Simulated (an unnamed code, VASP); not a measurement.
# MgAl15N15: VASP beside the unnamed code

```
Al Mg N
1.0
     6.25951    0.00000    0.00000
    -3.12976    5.42090    0.00000
     0.00000    0.00000   10.03481
Al Mg N
15 1 15
Direct
  0.33214 0.16809 0.23090
  0.33388 0.16637 0.75321
  0.16552 0.33472 0.99183
  0.33539 0.66930 0.24721
  0.16790 0.82900 0.49971
  0.33479 0.66702 0.75120
  0.16560 0.83164 0.99780
  0.83091 0.16484 0.24721
  0.67126 0.33236 0.49972
  0.83323 0.16545 0.75120
  0.66861 0.33464 0.99780
  0.83235 0.66789 0.24819
  0.66428 0.83596 0.49765
  0.83307 0.66718 0.74655
  0.66700 0.83324 0.99860
  0.17102 0.32917 0.50059
  0.16525 0.33497 0.18894
  0.33519 0.16505 0.94723
  0.16767 0.33258 0.71559
  0.34311 0.68527 0.43609
  0.16452 0.83363 0.19053
  0.33460 0.67063 0.94428
  0.16885 0.83531 0.69138
  0.81486 0.15709 0.43609
  0.66660 0.33572 0.19052
  0.82961 0.16563 0.94428
  0.66495 0.33141 0.69138
  0.83219 0.66806 0.44253
  0.66796 0.83227 0.18968
  0.83430 0.66595 0.93959
  0.66652 0.83373 0.69158
```

Alike in both runs: functional PBE; k mesh 1 × 1 × 1; occupations fermi-dirac, width 0.01 eV; no spin polarisation.

The unnamed code relaxed the structure, and its values are those at the end. VASP's run is a single point on that final structure, the one shown.

```csv
,VASP,unnamed code
version,VASP 6.6.1,unnamed code
potentials or method,"VASP PAW PBE potentials, release 64 (Al, Mg, N), cutoff 520 eV",plane-wave PAW DFT
valence electrons in the cell,122,130
```

|  | VASP | unnamed code | unnamed code less VASP |
| --- | --- | --- | --- |
| rms of the force components (eV/Å) | 0.005 | 0.004 | -0.0008 |

With one functional, cell and mesh, what is left measures potentials, basis and numerics. VASP's potentials hold 122 valence electrons a cell and the unnamed code's 130, so a difference there can come from the potentials and not from the codes.

Time and hardware:

- unnamed code: 3.8 s of wall time on 8 threads of an Intel Xeon Platinum 8259CL (Skylake/Cascade Lake), started by `dft run input.yaml --threads 8 --pin off --max-ram 18841MiB --backend cpu --events-out ev --progress --plain --runs-dir out`.

Each run was timed once on a shared host, so it is rough. The unnamed code's time covers its whole relaxation, of 6 steps. The unnamed code was a development build.
